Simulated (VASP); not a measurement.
# CdTe in VASP: a series of runs

The runs below take CdTe through single point, with r2SCAN.

All numbers are computed with VASP 6.6.1; they aren't measurements. Logs are shortened: lines on timing, memory, paths and dates and some standing lists are left out, and cuts for length are marked.

**1. The cell of the first run**

Symmetry: R3m, No. 160, trigonal system. Conventional cell: a = 4.639 Å, b = 4.639 Å, c = 11.248 Å, α = 90.00°, β = 90.00°, γ = 120.00°. Within 3.7 Å of Cd (site symmetry 3m) lie 4 Te at 2.83 Å. Within 3.7 Å of Te (site symmetry 3m) lie 4 Cd at 2.83 Å.

**2. Single point, r2SCAN (strain along [111] -1.0%)**

POSCAR reads:

```
CdTe
1.0
   -0.0218663674      3.2580887484      3.2580887484
    3.2580887484     -0.0218663674      3.2580887484
    3.2580887484      3.2580887484     -0.0218663674
Cd Te
1 1
Direct
   -0.0006879033     -0.0006879033     -0.0006879033
    0.2506879033      0.2506879033      0.2506879033
```

INCAR.step1 reads:

```
PREC = Accurate
ENCUT = 520
ISMEAR = 0
SIGMA = 0.01
LREAL = F
LASPH = T
NELM = 80
NBANDS = 16
GGA = PE
ALGO = Normal
EDIFF = 1E-4
LWAVE = T
LCHARG = F
```

INCAR.step2 reads:

```
PREC = Accurate
ENCUT = 520
EDIFF = 1E-6
ISMEAR = 0
SIGMA = 0.01
LREAL = F
LASPH = T
NELM = 80
ALGO = Normal
ISIF = 2
LWAVE = F
LCHARG = F
METAGGA = R2SCAN
LMIXTAU = T
NBANDS = 16
ISTART = 1
```

KPOINTS reads:

```
regular mesh
0
Gamma
  6 6 6
```

Potentials or basis: VASP PAW PBE potentials, release 64 (Cd, Te).

The run is started by

```sh
cat potpaw_PBE.64/Cd/POTCAR potpaw_PBE.64/Te/POTCAR > POTCAR
cp INCAR.step1 INCAR
mpirun -np 1 vasp_std > vasp.out
cp INCAR.step2 INCAR
mpirun -np 1 vasp_std > vasp.out
```

OUTCAR:

```text
PREC = Accurate
   ENCUT = 520
   EDIFF = 1E-6
   ISMEAR = 0
   LREAL = F
   LASPH = T
   NELM = 80
   ISIF = 2
   METAGGA = R2SCAN
   ISTART = 1

 ion  position               nearest neighbor table
   1  0.999  0.999  0.999-   2 2.83   2 2.83   2 2.83   2 2.83
   2  0.251  0.251  0.251-   1 2.83   1 2.83   1 2.83   1 2.83

  LATTYP: Found a trigonal (rhomboedric) cell.
 ALAT       =     4.6076851805
 COS(alpha) =     0.4932774813

  Lattice vectors:

 A1 = (  -0.0218663674,   3.2580887484,   3.2580887484)
 A2 = (   3.2580887484,  -0.0218663674,   3.2580887484)
 A3 = (   3.2580887484,   3.2580887484,  -0.0218663674)

Analysis of symmetry for initial positions (statically):
=====================================================================
 Subroutine PRICEL returns:
 Original cell was already a primitive cell.

 Routine SETGRP: Setting up the symmetry group for a
 trigonal (rhombohedral) supercell.

 Subroutine GETGRP returns: Found  6 space group operations
 (whereof  6 operations were pure point group operations)
 out of a pool of 12 trial point group operations.

The static configuration has the point symmetry C_3v.

Analysis of symmetry for dynamics (positions and initial velocities):
=====================================================================
 Subroutine PRICEL returns:
 Original cell was already a primitive cell.

 Routine SETGRP: Setting up the symmetry group for a
 trigonal (rhombohedral) supercell.

 Subroutine GETGRP returns: Found  6 space group operations
 (whereof  6 operations were pure point group operations)
 out of a pool of 12 trial point group operations.

The dynamic configuration has the point symmetry C_3v.

 Subroutine INISYM returns: Found  6 space group operations
 (whereof  6 operations are pure point group operations),
 and found     1 'primitive' translations

----------------------------------------------------------------------------------------

                                     Primitive cell

  volume of cell :      69.8665

  direct lattice vectors                    reciprocal lattice vectors
    -0.021866367  3.258088748  3.258088748    -0.151927841  0.152954380  0.152954380
     3.258088748 -0.021866367  3.258088748     0.152954380 -0.151927841  0.152954380
     3.258088748  3.258088748 -0.021866367     0.152954380  0.152954380 -0.151927841

  length of vectors
     4.607685181  4.607685181  4.607685181     0.264333414  0.264333414  0.264333414

  position of ions in fractional coordinates (direct lattice)
     0.999312097  0.999312097  0.999312097
     0.250687903  0.250687903  0.250687903

  ion indices of the primitive-cell ions
   primitive index   ion index
                 1           1
                 2           2

----------------------------------------------------------------------------------------

 KPOINTS: regular mesh

Automatic generation of k-mesh.
 Grid dimensions read from file:
 generate k-points for:    6    6    6

 Generating k-lattice:

  Cartesian coordinates                     Fractional coordinates (reciprocal lattice)
    -0.025321307  0.025492397  0.025492397     0.166666667  0.000000000  0.000000000
     0.025492397 -0.025321307  0.025492397     0.000000000  0.166666667  0.000000000
     0.025492397  0.025492397 -0.025321307     0.000000000  0.000000000  0.166666667

  Length of vectors
     0.044055569  0.044055569  0.044055569

  Shift w.r.t. Gamma in fractional coordinates (k-lattice)
     0.000000000  0.000000000  0.000000000

 Subroutine IBZKPT returns following result:
 ===========================================

 Found     32 irreducible k-points:

 Following reciprocal coordinates:
            Coordinates               Weight
  0.000000  0.000000  0.000000      1.000000
  0.166667  0.000000 -0.000000      6.000000
  0.333333  0.000000  0.000000      6.000000
  0.500000 -0.000000 -0.000000      3.000000
  0.166667  0.166667 -0.000000      6.000000
  0.333333  0.166667  0.000000     12.000000
[... 16 lines left out ...]
  0.500000  0.500000  0.166667      6.000000
 -0.333333  0.500000  0.166667     12.000000
 [... further k-points ...]
   k-points           NKPTS =     32   k-points in BZ     NKDIM =     32   number of bands    NBANDS=     16
   number of dos      NEDOS =    301   number of ions     NIONS =      2
   total plane-waves  NPLWV =  46656
   dimension x,y,z NGX =    36 NGY =   36 NGZ =   36
   dimension x,y,z NGXF=    72 NGYF=   72 NGZF=   72
   ions per type =               1   1
   NGX,Y,Z   is equivalent  to a cutoff of  12.99, 12.99, 12.99 a.u.
   NGXF,Y,Z  is equivalent  to a cutoff of  25.98, 25.98, 25.98 a.u.
 SYSTEM =  unknown system
   PREC   = accura    normal or accurate (medium, high low for compatibility)
   ISTART =      1    job   : 0-new  1-cont  2-samecut
   ICHARG =      0    charge: 1-file 2-atom 10-const
   ISPIN  =      1    spin polarized calculation?
   LNONCOLLINEAR =      F non collinear calculations
   LSORBIT =      F    spin-orbit coupling
   LASPH  =      T    aspherical Exc in radial PAW
   ENCUT  =  520.0 eV  38.22 Ry    6.18 a.u.   8.57  8.57  8.57*2*pi/ulx,y,z
   NELM   =     80;   NELMIN=  2; NELMDL=  0     # of ELM steps
   EDIFF  = 0.1E-05   stopping-criterion for ELM
   LREAL  =      F    real-space projection
[... 7 lines left out ...]
   TEBEG  =    0.0;   TEEND  =   0.0 temperature during run
   PSTRESS=    0.0 pullay stress
   NELECT =      18.0000    total number of electrons
   NUPDOWN=      -1.0000    fix difference up-down
   EMIN   =  10.00;   EMAX   =-10.00  energy-range for DOS
   EFERMI =   0.00;   METHOD = LEGACY
   ISMEAR =     0;   SIGMA  =   0.01  broadening in eV -4-tet -1-fermi 0-gaus
   EFERMI_NEDOS =   21; number of points for ismear=-14 and -15
   IALGO  =     38    algorithm
   IMIX   =      4    mixing-type and parameters
     AMIX     =   0.40;   BMIX     =  1.00
     AMIX_MAG =   1.60;   BMIX_MAG =  1.00
  volume/ion in A,a.u.               =      34.93       235.74
  Fermi-wavevector in a.u.,A,eV,Ry     =   1.041700  1.968528 14.764213  1.085139
  Thomas-Fermi vector in A             =   2.176332
   LORBIT       =      0    0 simple, 1 ext, 2 COOP (PROOUT), +10 PAW based schemes
   METAGGA = R2SCAN    functional components
   LHFCALC =     F    Hartree Fock is set to
   AEXX    =    0.0000 exact exchange contribution
   IVDW    =     0    specifies the selected vdW correction
   LEPSILON=     F    determine dielectric tensor
   LRPA    =     F    only Hartree local field effects (RPA)
 non-spin polarized calculation
 Gauss-broadening in eV      SIGMA  =   0.01
  energy-cutoff  :      520.00
  volume of cell :       69.87
 maximum number of plane-waves:      1897
 NGX is ok and might be reduce to    36
   NGX = 17   NGY = 17   NGZ = 17

 number of electron      18.0000003 magnetization

 Free energy of the ion-electron system (eV)
  ---------------------------------------------------
  ext. energy  EPLUGINS =         0.00000000
  ---------------------------------------------------
  free energy    TOTEN  =       -46.63955383 eV

  energy without entropy =      -46.63955383  energy(sigma->0) =      -46.63955383

 E-fermi :   2.0148     XC(G=0):  -8.9817

 val. band max:        1.9000708557   @ k =   0.0000   0.0000   0.0000
 cond. band min:       3.0513235674   @ k =   0.0000   0.0000   0.0000
 fundamental gap:      1.1512527117
 Fermi energy:         2.0148248842

 k-point     1 :       0.0000    0.0000    0.0000
  band No.  band energies     occupation
      1      -9.5081      2.00000
      2      -6.6118      2.00000
      3      -6.6118      2.00000
      4      -6.6100      2.00000
      5      -6.3471      2.00000
      6      -6.3471      2.00000
[... 8 lines left out ...]
     15      11.6496      0.00000
     16      11.6496      0.00000

 k-point     2 :       0.1667    0.0000   -0.0000
  band No.  band energies     occupation
      1      -9.4115      2.00000
      2      -6.5932      2.00000
      3      -6.5922      2.00000
      4      -6.5238      2.00000
      5      -6.3483      2.00000
      6      -6.3478      2.00000
[... 8 lines left out ...]
     15      10.7553      0.00000
     16      10.8156      0.00000

 k-point     3 :       0.3333    0.0000    0.0000
  band No.  band energies     occupation
      1      -9.2193      2.00000
      2      -6.5607      2.00000
      3      -6.5605      2.00000
      4      -6.3452      2.00000
      5      -6.3435      2.00000
      6      -6.2404      2.00000
[... 8 lines left out ...]
     15      11.1497      0.00000
     16      11.2736      0.00000

 k-point     4 :       0.5000   -0.0000   -0.0000
  band No.  band energies     occupation
      1      -9.1257      2.00000
      2      -6.5481      2.00000
      3      -6.5472      2.00000
      4      -6.3400      2.00000
      5      -6.3377      2.00000
      6      -5.9978      2.00000
[... 8 lines left out ...]
     15      12.6014      0.00000
     16      12.7550      0.00000
[... 324 lines left out ...]
 k-point    22 :      -0.1667    0.3333    0.1667
  band No.  band energies     occupation
      1      -9.0980      2.00000
      2      -6.5161      2.00000
      3      -6.5074      2.00000
      4      -6.3852      2.00000
      5      -6.3348      2.00000
      6      -6.0282      2.00000
[... 8 lines left out ...]
     15      12.6453      0.00000
     16      13.7484      0.00000

 k-point    23 :       0.5000    0.5000    0.1667
  band No.  band energies     occupation
      1      -9.0361      2.00000
      2      -6.4901      2.00000
      3      -6.4727      2.00000
      4      -6.4091      2.00000
      5      -6.3251      2.00000
      6      -5.8948      2.00000
[... 8 lines left out ...]
     15      13.0845      0.00000
     16      13.9047      0.00000

 k-point    24 :      -0.3333    0.5000    0.1667
  band No.  band energies     occupation
      1      -9.0090      2.00000
      2      -6.4806      2.00000
      3      -6.4770      2.00000
      4      -6.3934      2.00000
      5      -6.3339      2.00000
      6      -5.7935      2.00000
[... 8 lines left out ...]
     15      13.3819      0.00000
     16      13.7964      0.00000

 [... further k-points ...]

------------------------ aborting loop because EDIFF is reached ----------------------------------------

  FORCE on cell =-STRESS in cart. coord.  units (eV):
  Direction    XX          YY          ZZ          XY          YZ          ZX
  --------------------------------------------------------------------------------------
  -------------------------------------------------------------------------------------
  Total        0.2178101      0.2178101      0.2178101      0.0575748      0.0575748      0.0575748
  in kB        4.9948175      4.9948175      4.9948175      1.3203037      1.3203037      1.3203037
  external PRESSURE =       4.9948175 kB  Pullay stress =       0.0000000 kB

 VOLUME and BASIS-vectors are now :
 -----------------------------------------------------------------------------
  energy-cutoff  :      520.00
  volume of cell :       69.87
      direct lattice vectors                 reciprocal lattice vectors
    -0.021866367  3.258088748  3.258088748    -0.151927841  0.152954380  0.152954380
     3.258088748 -0.021866367  3.258088748     0.152954380 -0.151927841  0.152954380
     3.258088748  3.258088748 -0.021866367     0.152954380  0.152954380 -0.151927841

 POSITION                                       TOTAL-FORCE (eV/Angst)
 -----------------------------------------------------------------------------------
      6.48984      6.48984      6.48984        -0.000095     -0.000095     -0.000095
      1.62805      1.62805      1.62805         0.000095      0.000095      0.000095
 -----------------------------------------------------------------------------------
    total drift:                                0.000130      0.000130      0.000130

  FREE ENERGIE OF THE ION-ELECTRON SYSTEM (eV)
  ---------------------------------------------------
  free  energy   TOTEN  =       -46.6395538319 eV

  energy  without entropy=      -46.6395538319  energy(sigma->0) =      -46.63955383
```

Wall time 2.1 min (1 thread of Intel Xeon Platinum 8259CL at 2.50GHz (Skylake/Cascade Lake), shared host); peak memory 0.23 GiB.

What came out:

| Property | Result |
| --- | --- |
| Free energy | -46.6396 eV |
| Pressure | 0.5 GPa |
| Band gap on the k mesh | 1.15 eV |

Levels at points of the mesh, in eV from the valence-band top:
| k point | band 7 | band 8 | band 9 | band 10 | band 11 | band 12 |
| --- | --- | --- | --- | --- | --- | --- |
| (0.00, 0.00, 0.00) | -0.05 | -0.05 | 0.00 | 1.15 | 4.98 | 4.98 |
| (0.50, 0.00, 0.00) | -4.39 | -0.80 | -0.75 | 2.19 | 5.57 | 5.58 |
| (0.50, 0.50, 0.00) | -4.26 | -1.88 | -1.83 | 2.87 | 2.98 | 9.26 |
| (0.50, 0.50, 0.50) | -4.36 | -0.82 | -0.82 | 2.10 | 5.52 | 5.52 |

Caveat: the cell differs from its parent crystal (strain along [111] -1.0%); the PAW data sets were made with another functional, which shifts forces and pressure a little; spin-orbit coupling is left out, which moves the levels of the heavy elements.

**3. Single point, r2SCAN (shear xy strain +1.0%)**

POSCAR reads:

```
CdTe
1.0
    0.0163997756      3.2799551159      3.2799551159
    3.2799551159      0.0163997756      3.2799551159
    3.2963548915      3.2963548915      0.0000000000
Cd Te
1 1
Direct
    0.0009837482      0.0009837482     -0.0009837482
    0.2490162518      0.2490162518      0.2509837482
```

INCAR.step1 reads:

```
  PREC = Accurate
  ENCUT = 520
  ISMEAR = 0
  SIGMA = 0.01
  LREAL = False
  LASPH = True
  NELM = 80
  NBANDS = 16
  GGA = PE
  ALGO = Normal
  EDIFF = 1E-4
  LWAVE = True
  LCHARG = False
```

INCAR.step2 reads:

```
  PREC = Accurate
  ENCUT = 520
  EDIFF = 1E-6
  ISMEAR = 0
  SIGMA = 0.01
  LREAL = False
  LASPH = True
  NELM = 80
  ALGO = Normal
  ISIF = 2
  LWAVE = False
  LCHARG = True
  METAGGA = R2SCAN
  LMIXTAU = True
  LELF = True
  LVHAR = True
  NBANDS = 16
  ISTART = 1
```

KPOINTS reads:

```
Automatic mesh
0
Gamma
  6 6 6
```

Potentials or basis: VASP PAW PBE potentials, release 64 (Cd, Te).

The run is started by

```sh
cat potpaw_PBE.64/Cd/POTCAR potpaw_PBE.64/Te/POTCAR > POTCAR
cp INCAR.step1 INCAR
mpirun -np 1 vasp_std > vasp.out
cp INCAR.step2 INCAR
mpirun -np 1 vasp_std > vasp.out
```

Run time: 3 min. Hardware: 1 thread of Intel Xeon Platinum 8259CL at 2.50GHz (Skylake/Cascade Lake), shared host; peak memory 0.24 GiB.

Results (log left out):

```yaml
Free_energy: -46.6409 eV
Pressure: 0.1 GPa
Band_gap_on_the_k_mesh: 1.13 eV
```

Stress tensor (GPa, compression positive):
```
 0.08 -0.20  0.00
-0.20  0.08  0.00
 0.00  0.00  0.08
```

Levels at points of the mesh, in eV from the valence-band top:
```
           k point  band 7  band 8  band 9  band 10  band 11  band 12
(0.00, 0.00, 0.00)   -0.05   -0.03    0.00     1.13     4.98     5.03
(0.50, 0.00, 0.00)   -4.30   -0.79   -0.76     2.13     5.55     5.56
(0.50, 0.50, 0.00)   -4.20   -1.86   -1.77     2.87     3.02     9.23
(0.00, 0.00, 0.50)   -4.32   -0.76   -0.73     2.20     5.59     5.60
(0.50, 0.00, 0.50)   -4.20   -1.81   -1.81     2.93     2.96     9.21
```

Caveat: the cell differs from its parent crystal (shear xy strain +1.0%); the PAW data sets were made with another functional, which shifts forces and pressure a little; spin-orbit coupling is left out, which moves the levels of the heavy elements.
